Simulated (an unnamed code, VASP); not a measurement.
Two plane-wave programs on BeTe

Contents of POSCAR:

```
BeTe
1.0
    0.0000000000      2.8286236282      2.8286236282
    2.8286236282      0.0000000000      2.8286236282
    2.8286236282      2.8286236282      0.0000000000
Be Te
1 1
Direct
    0.0000000000      0.0000000000      0.0000000000
    0.2500000000      0.2500000000      0.2500000000
```

INCAR.step1

```
  ALGO = Normal
  EDIFF = 1E-5
  ENCUT = 520
  GGA = PE
  ISIF = 2
  ISMEAR = 0
  LASPH = True
  LREAL = False
  LWAVE = True
  NBANDS = 11
  NELM = 80
  PREC = Accurate
  SIGMA = 0.01
```

INCAR.step2

```
  ALGO = Normal
  EDIFF = 1E-6
  ENCUT = 520
  GGA = PE
  HFSCREEN = 0.2079
  ISIF = 2
  ISMEAR = 0
  ISTART = 1
  LASPH = True
  LCHARG = True
  LELF = True
  LHFCALC = True
  LREAL = False
  LVHAR = True
  LWAVE = False
  NBANDS = 11
  NELM = 80
  PREC = Accurate
  PRECFOCK = Normal
  SIGMA = 0.01
```

Contents of KPOINTS:

```
k-points
0
Gamma
  6 6 6
```

Input for the unnamed code:

```yaml
crystal:
  lattice:
    - [0.0, 2.8286236282, 2.8286236282]
    - [2.8286236282, 0.0, 2.8286236282]
    - [2.8286236282, 2.8286236282, 0.0]
  atoms:
    - { symbol: Be, position: [0.0, 0.0, 0.0] }
    - { symbol: Te, position: [0.25, 0.25, 0.25] }
kpoints:
  mp_grid: { grid: [6, 6, 6] }
  band_path:
    path:
      - [0.0, 0.0, 0.0]
      - [-0.5, -0.5, 0.0]
      - [-0.375, -0.375, 0.25]
      - [-0.375, 0.0, 0.375]
      - [0.0, 0.0, 0.5]
      - [-0.5, -0.25, 0.25]
      - [0.0, 0.5, 0.5]
    npoints: 1
hamiltonian:
  xc: hse06
scf:
  occupations: { method: fixed }
  n_extra_bands: 4
output:
  forces: true
  stress: true
  eigenvalues: true
  write_density: true
  write_potential: true
  elf: true
  volumetric_format: npy
```

Alike in both runs: task single point; functional HSE06; k mesh 6 × 6 × 6; no spin polarisation.

|  | VASP | unnamed code |
| --- | --- | --- |
| version | VASP 6.6.1 | unnamed code |
| potentials or method | VASP PAW PBE potentials, release 64 (Be, Te) | plane waves, PAW |
| plane-wave cutoff (eV) | 520 | 420 |
| occupations | gaussian, width 0.01 eV | fixed |
| valence electrons in the cell | 8 | 18 |

```csv
,VASP,unnamed code,unnamed code less VASP
gap on the k mesh at the Fermi level (eV),2.67,2.69,+0.022
pressure (GPa),-0.9,-0.8,+0.12
```

VASP's potentials hold 8 valence electrons a cell and the unnamed code's 18, so a difference there can come from the potentials and not from the codes. The unnamed code's warnings: stress exchange threshold loose, stress scf threshold loose.

Spin-orbit coupling is off throughout.

Cost of the runs:

- unnamed code: 44 s of wall time on 2 threads of an Arm Neoverse V2, started by `dft run input.yaml --threads 2 --pin off --max-ram 2211MiB --backend cpu --events-out ev --progress --plain --runs-dir out`.

Each time is that of a single run on a host shared with other jobs, which can slow it. A run may also have computed things that aren't shown. The unnamed code was a development build.
